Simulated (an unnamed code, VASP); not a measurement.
**One calculation of C, two programs**

The input POSCAR:

```
C
1.0
   -0.0388188608      1.7947090060      1.7947090060
    1.7947090060     -0.0388188608      1.7947090060
    1.7947090060      1.7947090060     -0.0388188608
C
2
Direct
   -0.0000747738     -0.0000747738     -0.0000747738
    0.2500747738      0.2500747738      0.2500747738
```

File INCAR.step1:

```
PREC = Accurate ; ENCUT = 520
EDIFF = 1E-5 ; ISMEAR = 0
SIGMA = 0.01 ; LREAL = F
LASPH = T ; NELM = 80
ALGO = Normal ; ISIF = 2
LWAVE = T ; GGA = PE
NBANDS = 11
```

File INCAR.step2:

```
PREC = Accurate ; ENCUT = 520
EDIFF = 1E-6 ; ISMEAR = 0
SIGMA = 0.01 ; LREAL = F
LASPH = T ; NELM = 80
ALGO = Normal ; ISIF = 2
LWAVE = F ; LCHARG = T
GGA = PE ; LHFCALC = T
HFSCREEN = 0.2079 ; PRECFOCK = Normal
LELF = T ; LVHAR = T
ISTART = 1 ; NBANDS = 11
```

KPOINTS

```
regular mesh
0
Gamma
  8 8 8
```

Input for the unnamed code:

```yaml
crystal:
  lattice:
    - [-0.0388188608, 1.794709006, 1.794709006]
    - [1.794709006, -0.0388188608, 1.794709006]
    - [1.794709006, 1.794709006, -0.0388188608]
  atoms:
    - { symbol: C, position: [-7.47738e-05, -7.47738e-05, -7.47738e-05] }
    - { symbol: C, position: [0.2500747738, 0.2500747738, 0.2500747738] }
kpoints:
  mp_grid: { grid: [8, 8, 8] }
  band_path:
    path:
      - [0.0, 0.0, 0.0]
      - [0.5, 0.0, 0.5]
      - [0.625, 0.25, 0.625]
      - [0.375, 0.375, 0.75]
      - [0.5, 0.5, 0.5]
      - [0.5, 0.25, 0.75]
      - [0.003906, 0.372396, 0.372396]
    npoints: 1
hamiltonian:
  xc: hse06
scf:
  occupations: { method: fixed }
  n_extra_bands: 4
output:
  forces: true
  stress: true
  eigenvalues: true
  write_density: true
  write_potential: true
  elf: true
  volumetric_format: npy
```

Change from the starting cell: epitaxial_111 strain +3.0%.

Alike in both runs: task single point; functional HSE06; k mesh 8 × 8 × 8; no spin polarisation.

```csv
,VASP,unnamed code
version,VASP 6.6.1,unnamed code
potentials or method,"VASP PAW PBE potentials, release 64 (C)","plane waves, PAW"
plane-wave cutoff (eV),520,420
occupations,"gaussian, width 0.01 eV",fixed
valence electrons in the cell,8,8
```

```tsv
	VASP	unnamed code	unnamed code less VASP
gap on the k mesh at the Fermi level (eV)	5.09	5.10	+0.011
pressure (GPa)	-27.4	-28.0	-0.66
traceless stress, the component that is largest in VASP (GPa)	11.42	11.34	-0.080
rms of the force components (eV/Å)	0.030	0.024	-0.0066
```

Atom by atom the forces differ by 0.007 eV/Å (rms over components). The unnamed code's warnings: stress exchange threshold loose, stress scf threshold loose.

How long it took:

- unnamed code: 35 s of wall time on 1 NVIDIA H100 GPU, with 2 threads of an AMD EPYC 7R13 (Zen 3).

Each time is that of a single run on a host shared with other jobs, which can slow it. A run may also have computed things that aren't shown. The unnamed code was a development build.
